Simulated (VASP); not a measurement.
# TePb (Fm-3m) in VASP: further runs, part 2 of 2

VASP 6.6.1. The steps go on from the part before.

## Step 3: Elastic constants, PBEsol

This run uses another cell than the first one, of 31.03 Å³/atom.

INCAR

```
SYSTEM = TePb
PREC = Accurate
ENCUT = 600
EDIFF = 1E-8
ISMEAR = 0
SIGMA = 0.01
LREAL = .False.
LASPH = .True.
NELM = 100
ALGO = Normal
ISIF = 3
LWAVE = .False.
LCHARG = .False.
GGA = PS
IBRION = 6
NFREE = 2
POTIM = 0.015
NSW = 1
```

KPOINTS

```
Automatic mesh
0
Gamma
  8 8 8
  0 0 0
```

POSCAR

```
TePb
1.0
    0.0000000000      3.1422436490      3.1422436490
    3.1422436490      0.0000000000      3.1422436490
    3.1422436490      3.1422436490      0.0000000000
Te Pb
1 1
Direct
    0.5000000000      0.5000000000      0.5000000000
    0.0000000000      0.0000000000      0.0000000000
```

Potentials or basis: VASP PAW PBE potentials, release 64 (Te, Pb_d).

Command:

```console
$ cat potpaw_PBE.64/Te/POTCAR potpaw_PBE.64/Pb_d/POTCAR > POTCAR
$ mpirun -np 1 vasp_std > vasp.out
```

OUTCAR:

```text
SYSTEM = TePb
   PREC = Accurate
   ENCUT = 600
   EDIFF = 1E-8
   ISMEAR = 0
   LREAL = .False.
   LASPH = .True.
   NELM = 100
   ISIF = 3
   GGA = PS
   IBRION = 6
   NFREE = 2
   POTIM = 0.015
   NSW = 1

 ion  position               nearest neighbor table
   1  0.500  0.500  0.500-   2 3.14   2 3.14   2 3.14   2 3.14   2 3.14   2 3.14
   2  0.000  0.000  0.000-   1 3.14   1 3.14   1 3.14   1 3.14   1 3.14   1 3.14

  LATTYP: Found a face centered cubic cell.
 ALAT       =     6.2844872980

  Lattice vectors:

 A1 = (   0.0000000000,   3.1422436490,   3.1422436490)
 A2 = (   3.1422436490,   0.0000000000,   3.1422436490)
 A3 = (   3.1422436490,   3.1422436490,   0.0000000000)

Analysis of symmetry for initial positions (statically):
=====================================================================
 Subroutine PRICEL returns:
 Original cell was already a primitive cell.

 Routine SETGRP: Setting up the symmetry group for a
 face centered cubic supercell.

 Subroutine GETGRP returns: Found 48 space group operations
 (whereof 48 operations were pure point group operations)
 out of a pool of 48 trial point group operations.

The static configuration has the point symmetry O_h .

[... 776 lines left out ...]
  Total        1.5525688      1.5480638      1.5480638      0.0000000      0.0000000      0.0000000
  in kB       40.0877681     39.9714475     39.9714475      0.0000000      0.0000000      0.0000000
  external PRESSURE =      40.0102211 kB  Pullay stress =       0.0000000 kB
[... 17 lines left out ...]
  FREE ENERGIE OF THE ION-ELECTRON SYSTEM (eV)
  ---------------------------------------------------
  free  energy   TOTEN  =        -8.2024182465 eV

  energy  without entropy=       -8.2024182465  energy(sigma->0) =       -8.20241825

 INTERNAL STRAIN TENSORS FROM STRAINED CELLS
 ============================================

 INTERNAL STRAIN TENSOR FOR ION    1 for displacements in x,y,z  (eV/Angst):
          X           Y           Z          XY          YZ          ZX
  --------------------------------------------------------------------------------
  x    -0.00000     0.00000    -0.00000     0.00000     0.00000     0.00000
  y     0.00000    -0.00000     0.00000     0.00000    -0.00000     0.00000
  z    -0.00000    -0.00000    -0.00000     0.00000    -0.00000     0.00000

 INTERNAL STRAIN TENSORS FROM DISPLACED ATOMS
 ============================================

 INTERNAL STRAIN TENSOR FOR ION    1 for displacements in x,y,z  (eV/Angst):
          X           Y           Z          XY          YZ          ZX
  --------------------------------------------------------------------------------
  x     0.00000     0.00000     0.00000     0.00000     0.00000     0.00000
  y     0.00000     0.00000     0.00000     0.00000     0.00000     0.00000
  z     0.00000     0.00000     0.00000     0.00000     0.00000     0.00000

 INTERNAL STRAIN TENSOR FOR ION    2 for displacements in x,y,z  (eV/Angst):
          X           Y           Z          XY          YZ          ZX
  --------------------------------------------------------------------------------
  x     0.00000     0.00000     0.00000     0.00000     0.00000     0.00000
  y     0.00000     0.00000     0.00000     0.00000     0.00000     0.00000
  z     0.00000     0.00000     0.00000     0.00000     0.00000     0.00000

 Eigenvectors and eigenvalues of the dynamical matrix
 ----------------------------------------------------

   1 f  =    2.022100 THz    12.705226 2PiTHz   67.449981 cm-1     8.362728 meV
             X         Y         Z           dx          dy          dz
      3.142244  3.142244  3.142244     0.000000    0.000000    0.786788
      0.000000  0.000000  0.000000     0.000000    0.000000   -0.617224
[... 21 lines left out ...]
   6 f/i=    0.000328 THz     0.002062 2PiTHz    0.010947 cm-1     0.001357 meV
             X         Y         Z           dx          dy          dz
      3.142244  3.142244  3.142244     0.000000    0.000000   -0.617224
      0.000000  0.000000  0.000000     0.000000    0.000000   -0.786788

--------------------------------------------------------------------------------------------------------

 ELASTIC MODULI CONTR FROM IONIC RELAXATION (kBar)
 Direction    XX          YY          ZZ          XY          YZ          ZX
 --------------------------------------------------------------------------------
 XX           0.0000      0.0000      0.0000      0.0000      0.0000      0.0000
 YY           0.0000      0.0000      0.0000      0.0000      0.0000      0.0000
 ZZ           0.0000      0.0000      0.0000      0.0000      0.0000      0.0000
 XY           0.0000      0.0000      0.0000      0.0000      0.0000      0.0000
 YZ           0.0000      0.0000      0.0000      0.0000      0.0000      0.0000
 ZX           0.0000      0.0000      0.0000      0.0000      0.0000      0.0000
 --------------------------------------------------------------------------------

 TOTAL ELASTIC MODULI (kBar)
 Direction    XX          YY          ZZ          XY          YZ          ZX
 --------------------------------------------------------------------------------
 XX        1708.4793     27.5758     27.5758      0.0000     -0.0000      0.0000
 YY          27.5758   1708.4793     27.5758      0.0000      0.0000      0.0000
 ZZ          27.5758     27.5758   1708.4793     -0.0000     -0.0000     -0.0000
 XY           0.0000      0.0000     -0.0000    145.9907     -0.0000      0.0000
 YZ          -0.0000      0.0000     -0.0000     -0.0000    145.9907      0.0000
 ZX           0.0000      0.0000     -0.0000      0.0000      0.0000    145.9907
 --------------------------------------------------------------------------------
```

stdout:

```text
POSCAR found type information on POSCAR TePb
 POSCAR found :  2 types and       2 ions
 scaLAPACK will be used
 -----------------------------------------------------------------------------
|                                                                             |
|                                                                             |
|     You enforced a specific xc type in the INCAR file but a different       |
|     I HOPE YOU KNOW WHAT YOU ARE DOING!                                     |
|                                                                             |
[... 33 lines left out ...]
 Finite differences progress:
 bond charge predicted
 Finite differences progress:
 bond charge predicted
 Finite differences progress:
 bond charge predicted
 Finite differences progress:
 bond charge predicted
 Finite differences progress:
 bond charge predicted
 Finite differences progress:
```

Wall time 7.6 min (1 thread of Intel Xeon 6975P-C (Granite Rapids), shared host); peak memory 0.41 GiB.

What came out:

```
Elastic constants C11, C12, C44                         : 175, 7, 15 GPa
Voigt bulk modulus                                      : 63 GPa
Highest phonon frequency at Γ, LO-TO splitting left out : 67 cm⁻¹
```

Phonon frequencies in cm⁻¹ (negative: imaginary):
| q point | frequencies |
| --- | --- |
| (0.000, 0.000, 0.000) | 0 0 0 67 67 67 |

Elastic tensor in Voigt notation (GPa, in the Cartesian axes of the cell as first typed):
```
175   7   7   0   0   0
  7 175   7   0   0   0
  7   7 175   0   0   0
  0   0   0  15   0   0
  0   0   0   0  15   0
  0   0   0   0   0  15
```

Clamped-ion elastic tensor (GPa):
```
175   7   7   0   0   0
  7 175   7   0   0   0
  7   7 175   0   0   0
  0   0   0  15   0   0
  0   0   0   0  15   0
  0   0   0   0   0  15
```

On the elastic constants: the cell is under a pressure of 4.0 GPa, the mean of the first three numbers on OUTCAR's first "in kB" line. That line isn't among those quoted here. VASP's IBRION = 6 tables leave the pressure out of the nine constants of the upper-left block (C11, C12, …, C33). This is a convention, and it matters only for a stressed cell: the moduli and the test of stability need the slopes of stress against strain, which include it. So 4.0 GPa was added to those nine, and the others, such as C44, are unchanged. That makes C11 175 GPa in place of 171, and the Voigt bulk modulus 63 GPa in place of 59. The table in the OUTCAR excerpt is as VASP printed it.

Caveat: the cell is under stress, which shifts elastic constants; the PAW data sets were made with another functional, which shifts forces and pressure a little; spin-orbit coupling is left out, which moves the levels of the heavy elements.

## Step 4: Elastic constants, PBEsol

This run uses another cell than the first one, of 32.11 Å³/atom.

INCAR

```
SYSTEM = TePb
ALGO = Normal
EDIFF = 1E-8
ENCUT = 600
GGA = PS
IBRION = 6
ISIF = 3
ISMEAR = 0
LASPH = .TRUE.
LCHARG = .FALSE.
LREAL = .FALSE.
LWAVE = .FALSE.
NBANDS = 17
NELM = 100
NFREE = 2
NSW = 1
POTIM = 0.015
PREC = Accurate
SIGMA = 0.01
```

KPOINTS

```
k-points
0
G
  8 8 8
  0 0 0
```

POSCAR

```
TePb
1.0
    0.0000000000      3.1782827528      3.1782827528
    3.1782827528      0.0000000000      3.1782827528
    3.1782827528      3.1782827528      0.0000000000
Te Pb
1 1
Direct
    0.5000000000      0.5000000000      0.5000000000
    0.0000000000      0.0000000000      0.0000000000
```

Command:

```console
$ cat potpaw_PBE.64/Te/POTCAR potpaw_PBE.64/Pb_d/POTCAR > POTCAR
$ mpirun -np 1 vasp_std > vasp.out
```

Wall time 9.4 min (1 thread of Intel Xeon 6975P-C (Granite Rapids), shared host); peak memory 0.48 GiB.

The run converged. Its results:

* Elastic constants C11, C12, C44: 151, 6, 15 GPa
* Voigt bulk modulus: 54 GPa
* Highest phonon frequency at Γ, LO-TO splitting left out: 57 cm⁻¹

Phonon frequencies in cm⁻¹ (negative: imaginary):
```
              q point     frequencies
(0.000, 0.000, 0.000)  0 0 0 57 57 57
```

Elastic tensor in Voigt notation (GPa, in the Cartesian axes of the cell as first typed):
```
151   6   6   0   0   0
  6 151   6   0   0   0
  6   6 151   0   0   0
  0   0   0  15   0   0
  0   0   0   0  15   0
  0   0   0   0   0  15
```

Clamped-ion elastic tensor (GPa):
```
151   6   6   0   0   0
  6 151   6   0   0   0
  6   6 151   0   0   0
  0   0   0  15   0   0
  0   0   0   0  15   0
  0   0   0   0   0  15
```

On the elastic constants: here the cell is under a pressure of 2.0 GPa, so 2.0 GPa was added to the nine constants of the upper-left block (C11, C12, …, C33). That makes C11 151 GPa in place of 149, and the Voigt bulk modulus 54 GPa in place of 52.

Caveat: the cell is under stress, which shifts elastic constants; the PAW data sets were made with another functional, which shifts forces and pressure a little; spin-orbit coupling is left out, which moves the levels of the heavy elements.
